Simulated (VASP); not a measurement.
Input of a VASP 6.6.1 run:

Contents of INCAR:

```
SYSTEM = Ga2SiS
PREC     = Accurate       ! precision mode
ENCUT    = 500            ! plane-wave cutoff, eV
EDIFF    = 1E-6           ! SCF threshold, eV
ISMEAR   = 0              ! smearing method
SIGMA    = 0.15           ! smearing width, eV
LREAL    = .False.        ! projectors in reciprocal space
LASPH    = .True.         ! aspherical terms in the spheres
NELM     = 120            ! most SCF steps
ALGO     = Normal         ! electronic algorithm
ISIF     = 2              ! what is computed and relaxed
LWAVE    = .False.        ! write WAVECAR
LCHARG   = .False.        ! write CHGCAR
GGA      = PE             ! functional
NBANDS   = 26             ! bands
GGA_COMPAT= .False.
```

The input KPOINTS:

```
Automatic mesh
0
Gamma
  4 4 3
  0 0 0
```

Contents of POSCAR:

```
Ga2SiS
1.0
    4.9791516819      0.0000000000      0.0000000000
    0.0000000000      4.9791516819      0.0000000000
    0.0000000000      0.0000000000      3.4200031053
Ga Si S
2 1 1
Direct
    0.0000000000      0.5000000000      0.0000000000
    0.5000000000      0.0000000000      0.0000000000
    0.0000000000      0.0000000000      0.0000000000
    0.5000000000      0.5000000000      0.0000000000
```

Potentials or basis: VASP PAW PBE potentials, release 64 (Ga_d, Si, S).

Launch:

```sh
$ cat potpaw_PBE.64/Ga_d/POTCAR potpaw_PBE.64/Si/POTCAR potpaw_PBE.64/S/POTCAR > POTCAR
$ mpirun -np 1 vasp_std > vasp.out
```

(1) What does it give for the band gap on the k mesh?

(2) Predict the pressure.

## Answers

(1) zero (bands 18 and 19 overlap by 3.67 eV).

(2) 0.3 GPa.

Caveat: the k points lie up to 0.61 Å⁻¹ apart, too coarse for converged energies and pressures of a metal.

Cost: the PBE single point behind this (4 atoms in its input) took 21 s (wall time) on one MPI rank of Intel Xeon 8481C. The host was shared with other jobs.
